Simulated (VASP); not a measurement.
Crystal: Mn.

```xyz
2
Lattice="2.9300 0.0000 0.0000 0.0000 2.9300 0.0000 0.0000 0.0000 2.9300" Properties=species:S:1:pos:R:3 pbc="T T T"
Mn    0.0000    0.0000    0.0000
Mn    1.4650    1.4650    1.4650
```

This isn't the form of Mn at room conditions, which is a 58-atom cubic cell.

Base run:

* Program: VASP 6.6.1
* Functional: PBE
* Potentials or basis: VASP PAW PBE potentials, release 64 (Mn_pv)
* Cutoff: 500 eV
* k mesh: 6 × 6 × 6
* Occupations: fermi-dirac, width 0.1 eV
* Spin: collinear spin, ferromagnetic start
* Starting moments: [3.0, 3.0] μB

Its results: pressure -25.1 GPa; net moment 2.13 μB per cell; site moments Mn +1.08 μB.

Task: After a change of settings the same cell gave: pressure -2.8 GPa; net moment 0.00 μB per cell; site moments Mn +2.55, -2.55 μB. Which change was it?
A. spin from collinear spin, ferromagnetic start to collinear spin, ferrimagnetic start; moments at the start from [3.0, 3.0] to [3.3, -1.3]
B. spin from collinear spin, ferromagnetic start to collinear spin; moments at the start from [3.0, 3.0] to [3.0, 0.0]
C. spin from collinear spin, ferromagnetic start to collinear spin, antiferromagnetic start; moments at the start from [3.0, 3.0] to [3.0, -3.0]

Result: C.

Caveats: the cell stands under tension (at least some runs); the antiferromagnetic order is the one typed at the start, and another may lie lower (at least some runs).

Run times: 4 timed runs behind this (PBE single point; inputs of 2 atoms) took 14 to 17 s of wall time each, on one MPI rank of Intel Xeon Platinum 8559C (Emerald Rapids). Launch command: `mpirun -np 1 vasp_std > vasp.out`. The hosts were shared with other jobs.
